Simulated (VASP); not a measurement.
# Ti (P6/mmm) in VASP: single point with PBEsol

Aim: the single point of Ti with PBEsol.

Everything below comes from runs of VASP 6.6.1. Logs are shortened: lines on timing, memory, paths and dates and some standing lists are left out, and cuts for length are marked.

### Step 1. The cell of the first run

The structure is hexagonal, space group P6/mmm (No. 191). The conventional cell has a = 4.600 Å, b = 4.600 Å, c = 2.820 Å, α = 90.00°, β = 90.00°, γ = 120.00°. Ti (site symmetry 6/mmm) has 14 Ti at 2.82 to 3.01 Å within 3.7 Å. Within 3.5 Å of Ti (site symmetry -6m2) lie 11 Ti at 2.66 to 3.01 Å.

This isn't the form of Ti at room conditions, which is hcp.

### Step 2. Single point, PBEsol

INCAR reads:

```
SYSTEM = Ti
ALGO = Normal
EDIFF = 1E-6
ENCUT = 500
GGA = PS
GGA_COMPAT = .FALSE.
ISIF = 2
ISMEAR = 0
LASPH = .TRUE.
LCHARG = .FALSE.
LREAL = .FALSE.
LWAVE = .FALSE.
NBANDS = 25
NELM = 120
PREC = Accurate
SIGMA = 0.1
```

KPOINTS reads:

```
k-points
0
G
  6 6 6
  0 0 0
```

POSCAR reads:

```
Ti
1.0
    4.6000000000      0.0000000000      0.0000000000
   -2.3000000000      3.9837168574      0.0000000000
    0.0000000000      0.0000000000      2.8200000000
Ti
3
Direct
    0.0000000000      0.0000000000      0.0000000000
    0.3333333333      0.6666666667      0.5000000000
    0.6666666667      0.3333333333      0.5000000000
```

Potentials or basis: VASP PAW PBE potentials, release 64 (Ti_sv).

Command:

```bash
> cat potpaw_PBE.64/Ti_sv/POTCAR > POTCAR
> mpirun -np 1 vasp_std > vasp.out
```

OUTCAR:

```text
SYSTEM = Ti
   EDIFF = 1E-6
   ENCUT = 500
   GGA = PS
   ISIF = 2
   ISMEAR = 0
   LASPH = .TRUE.
   LREAL = .FALSE.
   NELM = 120
   PREC = Accurate

 ion  position               nearest neighbor table
   1  0.000  0.000  0.000-
   2  0.333  0.667  0.500-   3 2.66   3 2.66   3 2.66
   3  0.667  0.333  0.500-   2 2.66   2 2.66   2 2.66

  LATTYP: Found a hexagonal cell.
 ALAT       =     4.6000000000
 C/A-ratio  =     0.6130434783

  Lattice vectors:

 A1 = (   4.6000000000,   0.0000000000,   0.0000000000)
 A2 = (  -2.3000000000,   3.9837168574,   0.0000000000)
 A3 = (   0.0000000000,   0.0000000000,   2.8200000000)

Analysis of symmetry for initial positions (statically):
=====================================================================
 Subroutine PRICEL returns:
 Original cell was already a primitive cell.

 Routine SETGRP: Setting up the symmetry group for a
 hexagonal supercell.

 Subroutine GETGRP returns: Found 24 space group operations
 (whereof 24 operations were pure point group operations)
 out of a pool of 24 trial point group operations.

The static configuration has the point symmetry D_6h.

Analysis of symmetry for dynamics (positions and initial velocities):
=====================================================================
 Subroutine PRICEL returns:
 Original cell was already a primitive cell.

 Routine SETGRP: Setting up the symmetry group for a
 hexagonal supercell.

 Subroutine GETGRP returns: Found 24 space group operations
 (whereof 24 operations were pure point group operations)
 out of a pool of 24 trial point group operations.

The dynamic configuration has the point symmetry D_6h.

 Subroutine INISYM returns: Found 24 space group operations
 (whereof 24 operations are pure point group operations),
 and found     1 'primitive' translations

----------------------------------------------------------------------------------------

                                     Primitive cell

  volume of cell :      51.6768

  direct lattice vectors                    reciprocal lattice vectors
     4.600000000  0.000000000  0.000000000     0.217391304  0.125510928  0.000000000
    -2.300000000  3.983716857  0.000000000     0.000000000  0.251021856  0.000000000
     0.000000000  0.000000000  2.820000000     0.000000000  0.000000000  0.354609929

  length of vectors
     4.600000000  4.600000000  2.820000000     0.251021856  0.251021856  0.354609929

  position of ions in fractional coordinates (direct lattice)
     0.000000000  0.000000000  0.000000000
     0.333333333  0.666666667  0.500000000
     0.666666667  0.333333333  0.500000000

  ion indices of the primitive-cell ions
   primitive index   ion index
                 1           1
                 2           2
                 3           3

----------------------------------------------------------------------------------------

 KPOINTS: k-points

Automatic generation of k-mesh.
 Grid dimensions read from file:
 generate k-points for:    6    6    6

 Generating k-lattice:

  Cartesian coordinates                     Fractional coordinates (reciprocal lattice)
     0.036231884  0.020918488  0.000000000     0.166666667  0.000000000  0.000000000
     0.000000000  0.041836976  0.000000000     0.000000000  0.166666667  0.000000000
     0.000000000  0.000000000  0.059101655     0.000000000  0.000000000  0.166666667

  Length of vectors
     0.041836976  0.041836976  0.059101655

  Shift w.r.t. Gamma in fractional coordinates (k-lattice)
     0.000000000  0.000000000  0.000000000

 Subroutine IBZKPT returns following result:
 ===========================================

 Found     28 irreducible k-points:

 Following reciprocal coordinates:
            Coordinates               Weight
  0.000000  0.000000  0.000000      1.000000
  0.166667  0.000000  0.000000      6.000000
  0.333333  0.000000  0.000000      6.000000
  0.500000 -0.000000  0.000000      3.000000
  0.166667  0.166667  0.000000      6.000000
  0.333333  0.166667  0.000000     12.000000
[... 16 lines left out ...]
  0.166667  0.000000  0.500000      6.000000
  0.333333  0.000000  0.500000      6.000000
 [... further k-points ...]
   k-points           NKPTS =     28   k-points in BZ     NKDIM =     28   number of bands    NBANDS=     25
   number of dos      NEDOS =    301   number of ions     NIONS =      3
   total plane-waves  NPLWV =  31104
   dimension x,y,z NGX =    36 NGY =   36 NGZ =   24
   dimension x,y,z NGXF=    72 NGYF=   72 NGZF=   48
   ions per type =               3
   NGX,Y,Z   is equivalent  to a cutoff of  13.01, 13.01, 14.15 a.u.
   NGXF,Y,Z  is equivalent  to a cutoff of  26.02, 26.02, 28.30 a.u.
 SYSTEM =  Ti
   PREC   = accura    normal or accurate (medium, high low for compatibility)
   ISTART =      0    job   : 0-new  1-cont  2-samecut
   ICHARG =      2    charge: 1-file 2-atom 10-const
   ISPIN  =      1    spin polarized calculation?
   LNONCOLLINEAR =      F non collinear calculations
   LSORBIT =      F    spin-orbit coupling
   LASPH  =      T    aspherical Exc in radial PAW
   ENCUT  =  500.0 eV  36.75 Ry    6.06 a.u.   8.39  8.39  5.14*2*pi/ulx,y,z
   NELM   =    120;   NELMIN=  2; NELMDL= -5     # of ELM steps
   EDIFF  = 0.1E-05   stopping-criterion for ELM
   LREAL  =      F    real-space projection
   EDIFFG = 0.1E-04   stopping-criterion for IOM
   NSW    =      0    number of steps for IOM
   IBRION =     -1    ionic relax: 0-MD 1-quasi-New 2-CG
   NFREE  =      0    steps in history (QN), initial steepest desc. (CG)
   ISIF   =      2    stress and relaxation
   ISYM   =      2    0-nonsym 1-usesym 2-fastsym
   POTIM  = 0.5000    time-step for ionic-motion
   TEBEG  =    0.0;   TEEND  =   0.0 temperature during run
   PSTRESS=    0.0 pullay stress
   NELECT =      36.0000    total number of electrons
   NUPDOWN=      -1.0000    fix difference up-down
   EMIN   =  10.00;   EMAX   =-10.00  energy-range for DOS
   EFERMI =   0.00;   METHOD = LEGACY
   ISMEAR =     0;   SIGMA  =   0.10  broadening in eV -4-tet -1-fermi 0-gaus
   EFERMI_NEDOS =   21; number of points for ismear=-14 and -15
   IALGO  =     38    algorithm
   IMIX   =      4    mixing-type and parameters
     AMIX     =   0.40;   BMIX     =  1.00
     AMIX_MAG =   1.60;   BMIX_MAG =  1.00
  volume/ion in A,a.u.               =      17.23       116.24
  Fermi-wavevector in a.u.,A,eV,Ry     =   1.451255  2.742475 28.655807  2.106142
  Thomas-Fermi vector in A             =   2.568774
   LORBIT       =      0    0 simple, 1 ext, 2 COOP (PROOUT), +10 PAW based schemes
   GGA     = PS    functional components
   LHFCALC =     F    Hartree Fock is set to
   AEXX    =    0.0000 exact exchange contribution
   IVDW    =     0    specifies the selected vdW correction
   LEPSILON=     F    determine dielectric tensor
   LRPA    =     F    only Hartree local field effects (RPA)
 non-spin polarized calculation
 Gauss-broadening in eV      SIGMA  =   0.10
  energy-cutoff  :      500.00
  volume of cell :       51.68
 maximum number of plane-waves:      1342
 NGX is ok and might be reduce to    36

 number of electron      35.9999981 magnetization

 Free energy of the ion-electron system (eV)
  ---------------------------------------------------
  ext. energy  EPLUGINS =         0.00000000
  ---------------------------------------------------
  free energy    TOTEN  =       -25.02644701 eV

  energy without entropy =      -25.01287759  energy(sigma->0) =      -25.01966230

 E-fermi :   8.1384     XC(G=0): -11.6767

 val. band max:        8.1032184103   @ k =   0.3333   0.1667   0.0000
 cond. band min:       8.2006741621   @ k =   0.3333   0.3333   0.3333
 fundamental gap:      0.0974557518
 Fermi energy:         8.1384336320

 k-point     1 :       0.0000    0.0000    0.0000
  band No.  band energies     occupation
      1     -48.5023      2.00000
      2     -48.2396      2.00000
      3     -48.0817      2.00000
      4     -24.9140      2.00000
      5     -24.9140      2.00000
      6     -24.7920      2.00000
[... 17 lines left out ...]
     24      10.0389      0.00000
     25      10.1153      0.00000

 k-point     2 :       0.1667    0.0000    0.0000
  band No.  band energies     occupation
      1     -48.4991      2.00000
      2     -48.2329      2.00000
      3     -48.0919      2.00000
      4     -24.9721      2.00000
      5     -24.9487      2.00000
      6     -24.7324      2.00000
[... 17 lines left out ...]
     24       9.7452      0.00000
     25      10.6018      0.00000

 k-point     3 :       0.3333    0.0000    0.0000
  band No.  band energies     occupation
      1     -48.4929      2.00000
      2     -48.2137      2.00000
      3     -48.1181      2.00000
      4     -25.0398      2.00000
      5     -24.9325      2.00000
      6     -24.6619      2.00000
[... 17 lines left out ...]
     24      10.2258      0.00000
     25      10.8471      0.00000

 k-point     4 :       0.5000   -0.0000    0.0000
  band No.  band energies     occupation
      1     -48.4899      2.00000
      2     -48.1968      2.00000
      3     -48.1383      2.00000
      4     -25.0656      2.00000
      5     -24.8869      2.00000
      6     -24.6692      2.00000
[... 17 lines left out ...]
     24      10.2364      0.00000
     25      10.7818      0.00000
[... 477 lines left out ...]
 k-point    22 :       0.0000    0.0000    0.5000
  band No.  band energies     occupation
      1     -48.4319      2.00000
      2     -48.1928      2.00000
      3     -48.0257      2.00000
      4     -24.9344      2.00000
      5     -24.8504      2.00000
      6     -24.8111      2.00000
[... 17 lines left out ...]
     24      11.0762      0.00000
     25      11.6358      0.00000

 k-point    23 :       0.1667    0.0000    0.5000
  band No.  band energies     occupation
      1     -48.4318      2.00000
      2     -48.1830      2.00000
      3     -48.0357      2.00000
      4     -24.9475      2.00000
      5     -24.9091      2.00000
      6     -24.8113      2.00000
[... 17 lines left out ...]
     24      11.1367      0.00000
     25      11.1678      0.00000

 k-point    24 :       0.3333    0.0000    0.5000
  band No.  band energies     occupation
      1     -48.4317      2.00000
      2     -48.1578      2.00000
      3     -48.0613      2.00000
      4     -24.9841      2.00000
      5     -24.9548      2.00000
      6     -24.8118      2.00000
[... 17 lines left out ...]
     24      11.2208      0.00000
     25      11.2365      0.00000

 [... further k-points ...]

------------------------ aborting loop because EDIFF is reached ----------------------------------------

  FORCE on cell =-STRESS in cart. coord.  units (eV):
  Direction    XX          YY          ZZ          XY          YZ          ZX
  --------------------------------------------------------------------------------------
  -------------------------------------------------------------------------------------
  Total       -1.7975945     -1.7975945     -1.2545757      0.0000000      0.0000000      0.0000000
  in kB      -55.7322935    -55.7322935    -38.8966368      0.0000000      0.0000000      0.0000000
  external PRESSURE =     -50.1204080 kB  Pullay stress =       0.0000000 kB

 VOLUME and BASIS-vectors are now :
 -----------------------------------------------------------------------------
  energy-cutoff  :      500.00
  volume of cell :       51.68
      direct lattice vectors                 reciprocal lattice vectors
     4.600000000  0.000000000  0.000000000     0.217391304  0.125510928  0.000000000
    -2.300000000  3.983716857  0.000000000     0.000000000  0.251021856  0.000000000
     0.000000000  0.000000000  2.820000000     0.000000000  0.000000000  0.354609929

 POSITION                                       TOTAL-FORCE (eV/Angst)
 -----------------------------------------------------------------------------------
      0.00000      0.00000      0.00000         0.000000      0.000000      0.000000
     -0.00000      2.65581      1.41000         0.000000      0.000000     -0.000000
      2.30000      1.32791      1.41000        -0.000000      0.000000      0.000000
 -----------------------------------------------------------------------------------
    total drift:                                0.000000      0.000000     -0.000000

  FREE ENERGIE OF THE ION-ELECTRON SYSTEM (eV)
  ---------------------------------------------------
  free  energy   TOTEN  =       -25.0264470135 eV

  energy  without entropy=      -25.0128775911  energy(sigma->0) =      -25.01966230
```

Run time: 40 s. Hardware: 1 thread of Intel Xeon (Emerald Rapids), shared host; peak memory 0.18 GiB.

Results:

```yaml
Free_energy: -25.0264 eV
Pressure: -5.0 GPa
Band_gap_on_the_k_mesh: zero (bands 18 and 19 overlap by 0.20 eV)
```

Caveat: the k points lie up to 0.37 Å⁻¹ apart; the PAW data sets were made with another functional, which shifts forces and pressure a little.

The gap in the log of VASP goes by the Fermi energy; the results here count the filled bands.